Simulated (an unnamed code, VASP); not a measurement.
## One calculation of Zn12CO, two programs

The input INCAR:

```
PREC = Accurate ; ENCUT = 520
EDIFF = 1E-6 ; ISMEAR = 0
SIGMA = 0.1 ; LREAL = F
LASPH = T ; NELM = 80
ALGO = Normal ; ISIF = 2
LWAVE = F ; LCHARG = T
LDIPOL = T ; IDIPOL = 3
DIPOL = 0.5 0.5 0.318 ; GGA = PE
IVDW = 12 ; LELF = T
LVHAR = T ; LVACPOTAV = T
NBANDS = 90
```

KPOINTS

```
Automatic mesh
0
Gamma
  5 6 1
```

POSCAR

```
Zn12CO
1.0
    5.2355063994      0.0000000000      0.0000000000
    0.0000000000      4.8035765005      0.0000000000
    0.0000000000      0.0000000000     24.1411144134
Zn O C
12 1 1
Direct
    0.0000000000      0.7500000000      0.1656924337
    0.5000000000      0.7500000000      0.1656924337
    0.2500000000      0.2500000000      0.1969950590
    0.7500000000      0.2500000000      0.1969950590
    0.2500000000      0.7500000000      0.2596003094
    0.7500000000      0.7500000000      0.2596003094
    0.0000000000      0.2500000000      0.2927454107
    0.5000000000      0.2500000000      0.2927454107
    0.0000000000      0.7500000000      0.3817525344
    0.5000000000      0.7500000000      0.3817525344
    0.2500000000      0.2500000000      0.3890091506
    0.7500000000      0.2500000000      0.3890091506
    0.2500000000      0.6500000000      0.5132784759
    0.2500000000      0.6500000000      0.5609150506
```

Input for the unnamed code:

```yaml
crystal:
  lattice:
    - [5.2355063994, 0.0, 0.0]
    - [0.0, 4.8035765005, 0.0]
    - [0.0, 0.0, 24.1411144134]
  atoms:
    - { symbol: Zn, position: [0.0, 0.75, 0.1656924337] }
    - { symbol: Zn, position: [0.5, 0.75, 0.1656924337] }
    - { symbol: Zn, position: [0.25, 0.25, 0.196995059] }
    - { symbol: Zn, position: [0.75, 0.25, 0.196995059] }
    - { symbol: Zn, position: [0.25, 0.75, 0.2596003094] }
    - { symbol: Zn, position: [0.75, 0.75, 0.2596003094] }
    - { symbol: Zn, position: [0.0, 0.25, 0.2927454107] }
    - { symbol: Zn, position: [0.5, 0.25, 0.2927454107] }
    - { symbol: Zn, position: [0.0, 0.75, 0.3817525344] }
    - { symbol: Zn, position: [0.5, 0.75, 0.3817525344] }
    - { symbol: Zn, position: [0.25, 0.25, 0.3890091506] }
    - { symbol: Zn, position: [0.75, 0.25, 0.3890091506] }
    - { symbol: O, position: [0.25, 0.65, 0.5132784759] }
    - { symbol: C, position: [0.25, 0.65, 0.5609150506] }
basis:
  ecutwfc: 420
kpoints:
  mp_grid: { grid: [5, 6, 1] }
hamiltonian:
  xc: pbe
  dispersion: d3bj
scf:
  occupations: { method: gaussian, width: 0.1 }
output:
  forces: true
  eigenvalues: true
efield:
  axis: 3
  dipole_correction: true
  ramp_width: 0.04
```

Alike in both runs: task single point; functional PBE; dispersion D3(BJ); k mesh 5 × 6 × 1; occupations gaussian, width 0.1 eV; no spin polarisation.

|  | VASP | unnamed code |
| --- | --- | --- |
| version | VASP 6.6.1 | unnamed code |
| potentials or method | VASP PAW PBE potentials, release 64 (Zn, O, C) | scalar-relativistic, plane waves, PAW |
| plane-wave cutoff (eV) | 520 | 420 |
| valence electrons in the cell | 154 | 154 |

```csv
,VASP,unnamed code,unnamed code less VASP
gap on the k mesh at the Fermi level (eV),none,none,-
rms of the force components (eV/Å),0.300,0.425,+0.1246
"work function, face that differs most (eV)",4.26,4.29,+0.026
```

Atom by atom the forces differ by 0.185 eV/Å (rms over components). A gap of «none» marks a metal or a gap that the smearing closes.

Noted on VASP's run: the standard files for N, O and F lose accuracy on very short bonds.

How long it took:

|  | unnamed code | VASP |
| --- | --- | --- |
| wall time | 21 s | not given |
| run on | 4 threads | 1 core |
| processor | Arm Neoverse V2 | Intel Xeon 8259CL |
| launch command | `dft run input.yaml --threads 4 --pin off --max-ram 12288MiB --backend cpu --events-out ev --progress --plain --runs-dir out` | `mpirun -np 1 vasp_std > vasp.out` |

Each run was timed once on a shared host, so it is rough. A run may also have computed things that aren't shown. The unnamed code was a development build.
